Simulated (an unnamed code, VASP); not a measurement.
**Ta2F in VASP and in the unnamed code**

```xyz
3
Lattice="1.5746 0.9091 5.7066 -1.5746 0.9091 5.7066 0.0000 -1.8182 5.7066" Properties=species:S:1:pos:R:3 pbc="T T T"
Ta    0.0000    0.0000   13.2980
Ta    0.0000    0.0000    3.8218
F     0.0000    0.0000    0.0000
```

Change from the starting cell: species swapped into the Ho2C type (R-3m, No. 166).

Alike in both runs: functional PBE; k mesh 6 × 6 × 6; occupations gaussian, width 0.1 eV; no spin polarisation.

The unnamed code relaxed the structure, and its values are those at the end. VASP's run is a single point on that final structure, the one shown.

|  | VASP | unnamed code |
| --- | --- | --- |
| version | VASP 6.6.1 | unnamed code |
| potentials or method | VASP PAW PBE potentials, release 64 (Ta_pv, F) | scalar-relativistic, plane waves, PAW |
| plane-wave cutoff (eV) | 520 | 420 |
| valence electrons in the cell | 29 | 33 |

```csv
,VASP,unnamed code,unnamed code less VASP
gap on the k mesh at the Fermi level (eV),none,none,-
pressure (GPa),0.1,0.1,+0.04
```

A gap of «none» marks a metal or a gap that the smearing closes. VASP's potentials hold 29 valence electrons a cell and the unnamed code's 33, so a difference there can come from the potentials and not from the codes.

The k mesh is coarse, so the values compare programs but aren't converged. Spin-orbit coupling is off throughout.

How long it took:

|  | VASP | unnamed code |
| --- | --- | --- |
| wall time | not given | 14 s |
| run on | 1 core | 1 thread |
| processor | Intel Xeon Platinum 8488C (Sapphire Rapids) | Intel Xeon Platinum 8488C (Sapphire Rapids) |
| launch command | `mpirun -np 1 vasp_std > vasp.out` | `dft run input.yaml --threads 1 --pin off --max-ram 2560MiB --backend cpu --events-out ev --progress --plain --runs-dir out` |

Each run was timed once on a host shared with other jobs, which can slow it. The unnamed code's time covers its whole relaxation, of 9 steps. The unnamed code was a development build. These times show the scale of the cost.
